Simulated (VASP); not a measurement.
# TiC (Fm-3m) in VASP: further runs, part 2 of 2

VASP 6.6.1.

**3. Single point, PBE**

This run uses another cell than the first one, of 10.13 Å³/atom.

INCAR reads:

```
SYSTEM = TiC
  ALGO = Normal
  EDIFF = 1E-6
  ENCUT = 600
  GGA = PE
  GGA_COMPAT = .FALSE.
  ISIF = 2
  ISMEAR = -1
  LASPH = .TRUE.
  LCHARG = .FALSE.
  LREAL = .FALSE.
  LWAVE = .FALSE.
  NBANDS = 15
  NELM = 120
  PREC = Accurate
  SIGMA = 0.02
```

KPOINTS reads:

```
k-points
0
G
  10 10 10
  0 0 0
```

POSCAR reads:

```
TiC
1.0
    0.0000000000      2.1639035290      2.1639035290
    2.1639035290      0.0000000000      2.1639035290
    2.1639035290      2.1639035290      0.0000000000
Ti C
1 1
Direct
    0.0000000000      0.0000000000      0.0000000000
    0.5000000000      0.5000000000      0.5000000000
```

Potentials or basis: VASP PAW PBE potentials, release 64 (Ti_sv, C).

Started as:

```bash
$ cat potpaw_PBE.64/Ti_sv/POTCAR potpaw_PBE.64/C/POTCAR > POTCAR
$ mpirun -np 1 vasp_std > vasp.out
```

OUTCAR:

```text
SYSTEM = TiC
   EDIFF = 1E-6
   ENCUT = 600
   GGA = PE
   ISIF = 2
   ISMEAR = -1
   LASPH = .TRUE.
   LREAL = .FALSE.
   NELM = 120
   PREC = Accurate

 ion  position               nearest neighbor table
   1  0.000  0.000  0.000-   2 2.16   2 2.16   2 2.16   2 2.16   2 2.16   2 2.16
   2  0.500  0.500  0.500-   1 2.16   1 2.16   1 2.16   1 2.16   1 2.16   1 2.16

  LATTYP: Found a face centered cubic cell.
 ALAT       =     4.3278070580

  Lattice vectors:

 A1 = (   0.0000000000,   2.1639035290,   2.1639035290)
 A2 = (   2.1639035290,   0.0000000000,   2.1639035290)
 A3 = (   2.1639035290,   2.1639035290,   0.0000000000)

Analysis of symmetry for initial positions (statically):
=====================================================================
 Subroutine PRICEL returns:
 Original cell was already a primitive cell.

 Routine SETGRP: Setting up the symmetry group for a
 face centered cubic supercell.

 Subroutine GETGRP returns: Found 48 space group operations
 (whereof 48 operations were pure point group operations)
 out of a pool of 48 trial point group operations.

The static configuration has the point symmetry O_h .

Analysis of symmetry for dynamics (positions and initial velocities):
=====================================================================
 Subroutine PRICEL returns:
 Original cell was already a primitive cell.

 Routine SETGRP: Setting up the symmetry group for a
 face centered cubic supercell.

 Subroutine GETGRP returns: Found 48 space group operations
 (whereof 48 operations were pure point group operations)
 out of a pool of 48 trial point group operations.

The dynamic configuration has the point symmetry O_h .

 Subroutine INISYM returns: Found 48 space group operations
 (whereof 48 operations are pure point group operations),
 and found     1 'primitive' translations

----------------------------------------------------------------------------------------

                                     Primitive cell

  volume of cell :      20.2649

  direct lattice vectors                    reciprocal lattice vectors
     0.000000000  2.163903529  2.163903529    -0.231063905  0.231063905  0.231063905
     2.163903529  0.000000000  2.163903529     0.231063905 -0.231063905  0.231063905
     2.163903529  2.163903529  0.000000000     0.231063905  0.231063905 -0.231063905

  length of vectors
     3.060221718  3.060221718  3.060221718     0.400214424  0.400214424  0.400214424

  position of ions in fractional coordinates (direct lattice)
     0.000000000  0.000000000  0.000000000
     0.500000000  0.500000000  0.500000000

  ion indices of the primitive-cell ions
   primitive index   ion index
                 1           1
                 2           2

----------------------------------------------------------------------------------------

 KPOINTS: k-points

Automatic generation of k-mesh.
 Grid dimensions read from file:
 generate k-points for:   10   10   10

 Generating k-lattice:

  Cartesian coordinates                     Fractional coordinates (reciprocal lattice)
    -0.023106391  0.023106391  0.023106391     0.100000000  0.000000000  0.000000000
     0.023106391 -0.023106391  0.023106391     0.000000000  0.100000000  0.000000000
     0.023106391  0.023106391 -0.023106391     0.000000000  0.000000000  0.100000000

  Length of vectors
     0.040021442  0.040021442  0.040021442

  Shift w.r.t. Gamma in fractional coordinates (k-lattice)
     0.000000000  0.000000000  0.000000000

 Subroutine IBZKPT returns following result:
 ===========================================

 Found     47 irreducible k-points:

 Following reciprocal coordinates:
            Coordinates               Weight
  0.000000  0.000000  0.000000      1.000000
  0.100000  0.000000  0.000000      8.000000
  0.200000  0.000000  0.000000      8.000000
  0.300000  0.000000  0.000000      8.000000
  0.400000  0.000000  0.000000      8.000000
  0.500000  0.000000  0.000000      4.000000
[... 16 lines left out ...]
  0.300000  0.300000  0.000000      6.000000
  0.400000  0.300000  0.000000     24.000000
 [... further k-points ...]
   k-points           NKPTS =     47   k-points in BZ     NKDIM =     47   number of bands    NBANDS=     15
   number of dos      NEDOS =    301   number of ions     NIONS =      2
   total plane-waves  NPLWV =  13824
   dimension x,y,z NGX =    24 NGY =   24 NGZ =   24
   dimension x,y,z NGXF=    48 NGYF=   48 NGZF=   48
   ions per type =               1   1
   NGX,Y,Z   is equivalent  to a cutoff of  13.04, 13.04, 13.04 a.u.
   NGXF,Y,Z  is equivalent  to a cutoff of  26.08, 26.08, 26.08 a.u.
 SYSTEM =  TiC
   PREC   = accura    normal or accurate (medium, high low for compatibility)
   ISTART =      0    job   : 0-new  1-cont  2-samecut
   ICHARG =      2    charge: 1-file 2-atom 10-const
   ISPIN  =      1    spin polarized calculation?
   LNONCOLLINEAR =      F non collinear calculations
   LSORBIT =      F    spin-orbit coupling
   LASPH  =      T    aspherical Exc in radial PAW
   ENCUT  =  600.0 eV  44.10 Ry    6.64 a.u.   6.11  6.11  6.11*2*pi/ulx,y,z
   NELM   =    120;   NELMIN=  2; NELMDL= -5     # of ELM steps
   EDIFF  = 0.1E-05   stopping-criterion for ELM
   LREAL  =      F    real-space projection
   EDIFFG = 0.1E-04   stopping-criterion for IOM
   NSW    =      0    number of steps for IOM
   IBRION =     -1    ionic relax: 0-MD 1-quasi-New 2-CG
   NFREE  =      0    steps in history (QN), initial steepest desc. (CG)
   ISIF   =      2    stress and relaxation
   ISYM   =      2    0-nonsym 1-usesym 2-fastsym
   POTIM  = 0.5000    time-step for ionic-motion
   TEBEG  =    0.0;   TEEND  =   0.0 temperature during run
   PSTRESS=    0.0 pullay stress
   NELECT =      16.0000    total number of electrons
   NUPDOWN=      -1.0000    fix difference up-down
   EMIN   =  10.00;   EMAX   =-10.00  energy-range for DOS
   EFERMI =   0.00;   METHOD = LEGACY
   ISMEAR =    -1;   SIGMA  =   0.02  broadening in eV -4-tet -1-fermi 0-gaus
   EFERMI_NEDOS =   21; number of points for ismear=-14 and -15
   IALGO  =     38    algorithm
   IMIX   =      4    mixing-type and parameters
     AMIX     =   0.40;   BMIX     =  1.00
     AMIX_MAG =   1.60;   BMIX_MAG =  1.00
  volume/ion in A,a.u.               =      10.13        68.38
  Fermi-wavevector in a.u.,A,eV,Ry     =   1.513098  2.859340 31.150052  2.289464
  Thomas-Fermi vector in A             =   2.622934
   LORBIT       =      0    0 simple, 1 ext, 2 COOP (PROOUT), +10 PAW based schemes
   GGA     = PE    functional components
   LHFCALC =     F    Hartree Fock is set to
   AEXX    =    0.0000 exact exchange contribution
   IVDW    =     0    specifies the selected vdW correction
   LEPSILON=     F    determine dielectric tensor
   LRPA    =     F    only Hartree local field effects (RPA)
 non-spin polarized calculation
  energy-cutoff  :      600.00
  volume of cell :       20.26
 maximum number of plane-waves:       692
   NGX = 13   NGY = 13   NGZ = 13

 number of electron      16.0000001 magnetization

 Free energy of the ion-electron system (eV)
  ---------------------------------------------------
  ext. energy  EPLUGINS =         0.00000000
  ---------------------------------------------------
  free energy    TOTEN  =       -18.70885622 eV

  energy without entropy =      -18.70838965  energy(sigma->0) =      -18.70862293

 E-fermi :   9.4902     XC(G=0): -12.7107

 val. band max:        9.4798620207   @ k =   0.1000   0.0000   0.0000
 cond. band min:       9.5893593305   @ k =   0.1000   0.1000   0.0000
 fundamental gap:      0.1094973098
 Fermi energy:         9.4901771564

 k-point     1 :       0.0000    0.0000    0.0000
  band No.  band energies     occupation
      1     -47.1434      2.00000
      2     -23.1665      2.00000
      3     -23.1665      2.00000
      4     -23.1665      2.00000
      5      -2.9648      2.00000
      6      10.1342      0.00000
      7      10.1342      0.00000
      8      10.1342      0.00000
      9      11.1247      0.00000
     10      11.1247      0.00000
     11      11.1247      0.00000
     12      11.1575      0.00000
     13      11.1575      0.00000
     14      19.9629      0.00000
     15      23.4842      0.00000
[... 397 lines left out ...]
 k-point    24 :       0.4000    0.3000    0.0000
  band No.  band energies     occupation
      1     -47.0648      2.00000
      2     -23.5266      2.00000
      3     -23.3101      2.00000
      4     -23.2951      2.00000
      5      -0.7414      2.00000
      6       5.5077      2.00000
      7       7.6467      2.00000
      8       8.6878      2.00000
      9       9.6596      0.00042
     10      12.3056      0.00000
     11      13.2862      0.00000
     12      13.5278      0.00000
     13      15.9553      0.00000
     14      22.4406      0.00000
     15      23.7630      0.00000

 [... further k-points ...]
[... 5 lines left out ...]
  --------------------------------------------------------------------------------------
  -------------------------------------------------------------------------------------
  Total        0.1308160      0.1308160      0.1308160      0.0000000      0.0000000     -0.0000000
  in kB       10.3425493     10.3425493     10.3425493      0.0000000      0.0000000     -0.0000000
  external PRESSURE =      10.3425493 kB  Pullay stress =       0.0000000 kB

 VOLUME and BASIS-vectors are now :
 -----------------------------------------------------------------------------
  energy-cutoff  :      600.00
  volume of cell :       20.26
      direct lattice vectors                 reciprocal lattice vectors
     0.000000000  2.163903529  2.163903529    -0.231063905  0.231063905  0.231063905
     2.163903529  0.000000000  2.163903529     0.231063905 -0.231063905  0.231063905
     2.163903529  2.163903529  0.000000000     0.231063905  0.231063905 -0.231063905

 POSITION                                       TOTAL-FORCE (eV/Angst)
 -----------------------------------------------------------------------------------
      0.00000      0.00000      0.00000         0.000000      0.000000      0.000000
      2.16390      2.16390      2.16390        -0.000000     -0.000000     -0.000000
 -----------------------------------------------------------------------------------
    total drift:                                0.000000     -0.000000     -0.000000

  FREE ENERGIE OF THE ION-ELECTRON SYSTEM (eV)
  ---------------------------------------------------
  free  energy   TOTEN  =       -18.7088562201 eV

  energy  without entropy=      -18.7083896485  energy(sigma->0) =      -18.70862293
```

OSZICAR:

```text
N       E                     dE             d eps       ncg     rms          rms(c)
DAV:   1     0.124480022331E+03    0.12448E+03   -0.87245E+03  1410   0.141E+03
DAV:   2    -0.158373177846E+02   -0.14032E+03   -0.13124E+03  1508   0.351E+02
DAV:   3    -0.240547323413E+02   -0.82174E+01   -0.80511E+01  1905   0.814E+01
DAV:   4    -0.243096860709E+02   -0.25495E+00   -0.25478E+00  1713   0.131E+01
DAV:   5    -0.243153777774E+02   -0.56917E-02   -0.56882E-02  1843   0.180E+00    0.183E+01
DAV:   6    -0.193206461941E+02    0.49947E+01   -0.11820E+01  1987   0.564E+01    0.689E+00
DAV:   7    -0.187432828023E+02    0.57736E+00   -0.21834E+00  1645   0.207E+01    0.492E+00
DAV:   8    -0.187212552285E+02    0.22028E-01   -0.11250E-01  1551   0.343E+00    0.345E+00
DAV:   9    -0.187130482937E+02    0.82069E-02   -0.10101E-01  1878   0.448E+00    0.786E-01
DAV:  10    -0.187108381905E+02    0.22101E-02   -0.12550E-02  1798   0.154E+00    0.628E-01
DAV:  11    -0.187090149073E+02    0.18233E-02   -0.25537E-03  1698   0.682E-01    0.194E-01
DAV:  12    -0.187088724942E+02    0.14241E-03   -0.30455E-04  1883   0.239E-01    0.464E-02
DAV:  13    -0.187088559950E+02    0.16499E-04   -0.51938E-05  1592   0.666E-02    0.528E-03
DAV:  14    -0.187088562201E+02   -0.22511E-06   -0.16555E-06  1441   0.123E-02
   1 F= -.18708856E+02 E0= -.18708623E+02  d E =-.466572E-03
```

stdout:

```text
POSCAR found type information on POSCAR TiC
 POSCAR found :  2 types and       2 ions
 scaLAPACK will be used
 LDA part: xc-table for (Slater+PW92), standard interpolation
 POSCAR, INCAR and KPOINTS ok, starting setup
 FFT: planning ... GRIDC
 FFT: planning ... GRID_SOFT
 FFT: planning ... GRID
 WAVECAR not read
 entering main loop
```

It took 12 s on 1 thread of Intel Xeon 8481C, shared host; peak memory 0.15 GiB.

Results:

| Item | Value |
| --- | --- |
| Free energy | -18.7089 eV |
| Pressure | 1.0 GPa |
| Band gap on the k mesh | zero (bands 8 and 9 overlap by 1.08 eV) |

**4. Single point, r2SCAN**

This run uses another cell than the first one, of 10.13 Å³/atom.

POSCAR is that of step 3.

INCAR.step1 reads:

```
SYSTEM = TiC
  ALGO = Normal
  EDIFF = 1E-5
  ENCUT = 660
  GGA = PE
  GGA_COMPAT = .False.
  ISMEAR = -1
  LASPH = .True.
  LCHARG = .False.
  LREAL = .False.
  LWAVE = .True.
  NBANDS = 15
  NELM = 120
  PREC = Accurate
  SIGMA = 0.02
```

INCAR.step2 reads:

```
SYSTEM = TiC
  ALGO = Normal
  EDIFF = 1E-6
  ENCUT = 660
  GGA_COMPAT = .False.
  ISIF = 2
  ISMEAR = -1
  ISTART = 1
  LASPH = .True.
  LCHARG = .True.
  LELF = .True.
  LMIXTAU = .True.
  LREAL = .False.
  LVHAR = .True.
  LWAVE = .False.
  METAGGA = R2SCAN
  NBANDS = 15
  NELM = 120
  PREC = Accurate
  SIGMA = 0.02
```

KPOINTS reads:

```
k-points
0
Gamma
  10 10 10
  0 0 0
```

Started as:

```bash
$ cat potpaw_PBE.64/Ti_sv/POTCAR potpaw_PBE.64/C/POTCAR > POTCAR
$ cp INCAR.step1 INCAR
$ mpirun -np 1 vasp_std > vasp.out
$ cp INCAR.step2 INCAR
$ mpirun -np 1 vasp_std > vasp.out
```

It took 1.9 min on 1 thread of Intel Xeon 8481C, shared host; peak memory 0.18 GiB.

The run converged. Its results:

```yaml
Free_energy: -24.8726 eV
Pressure: 0.7 GPa
Band_gap_on_the_k_mesh: zero (bands 8 and 9 overlap by 1.33 eV)
```

Levels at points of the mesh, in eV from the Fermi level:
| k point | band 4 | band 5 | band 6 | band 7 | band 8 | band 9 | band 10 | band 11 | band 12 | band 13 |
| --- | --- | --- | --- | --- | --- | --- | --- | --- | --- | --- |
| (0.00, 0.00, 0.00) | -33.95 | -13.22 | 0.86 | 0.86 | 0.86 | 1.67 | 1.67 | 1.67 | 1.72 | 1.72 |
| (0.50, 0.00, 0.00) | -34.00 | -9.70 | -6.10 | -3.14 | -3.14 | 3.15 | 3.15 | 4.39 | 8.54 | 8.54 |
| (0.50, 0.50, 0.00) | -34.12 | -10.95 | -3.69 | -1.52 | -0.15 | -0.15 | 2.74 | 3.78 | 3.78 | 5.98 |

Caveat: the PAW data sets were made with another functional, which shifts forces and pressure a little.

**5. Overview**

| level | cell | cutoff (eV) | gap on the mesh (eV) | pressure (GPa) |
| --- | --- | --- | --- | --- |
| PBE | a = 3.064 Å, angles 60.0°, 2 atoms | 600 | none | 0.1 |
| PBE | a = 3.060 Å, angles 60.0°, 2 atoms | 600 | none | 1.0 |
| r2SCAN | a = 3.060 Å, angles 60.0°, 2 atoms | 660 | none | 0.7 |

Alike in all rows: task single point; potentials or basis VASP PAW PBE potentials, release 64 (Ti_sv, C); no spin polarisation; k mesh 10 × 10 × 10; smearing fermi-dirac 0.02 eV.

Caveats: the PAW data sets were made with another functional, which shifts forces and pressure a little (at least some runs).

Absolute energies hang on the potentials; compare differences alone.

The gap in the log of VASP goes by the Fermi energy; the results here count the filled bands.